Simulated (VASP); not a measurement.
# HfC: single point with PBE+D3(BJ)

Crystal: HfC.

```xyz
2
Lattice="0.0000 2.2831 2.2831 2.2831 0.0000 2.2831 2.2831 2.2831 0.0000" Properties=species:S:1:pos:R:3 pbc="T T T"
Hf    2.2831    2.2831    2.2831
C     0.0000    0.0000    0.0000
```

```
Program                : VASP 6.6.1
Task                   : single point
Functional             : PBE
Dispersion             : D3(BJ)
Potentials or basis    : VASP PAW PBE potentials, release 64 (Hf_pv, C)
Cutoff                 : 600 eV
k mesh                 : 11 × 11 × 11
Occupations            : fermi-dirac, width 0.1 eV
Spin                   : no spin polarisation
Dipole correction      : no
Further INCAR settings : ALGO = Normal; EDIFF = 1e-06; NBANDS = 14
```

```
Pressure                   : 8.6 GPa
Band gap on the k mesh     : zero (bands 7 and 8 overlap by 1.45 eV)
Dispersion energy per atom : -0.379 eV
```

Levels at points of the mesh, in eV from the Fermi level:
```csv
k point,band 5,band 6,band 7,band 8,band 9,band 10
"(0.00, 0.00, 0.00)",1.02,1.02,1.02,1.40,1.40,1.40
```

Wall time 18 s on 1 thread of Intel Xeon 8481C, on a shared host, peak memory 0.18 GiB.

Caveat: three body term missing; the cell stands under pressure; spin-orbit coupling is left out, which moves the levels of the heavy elements.
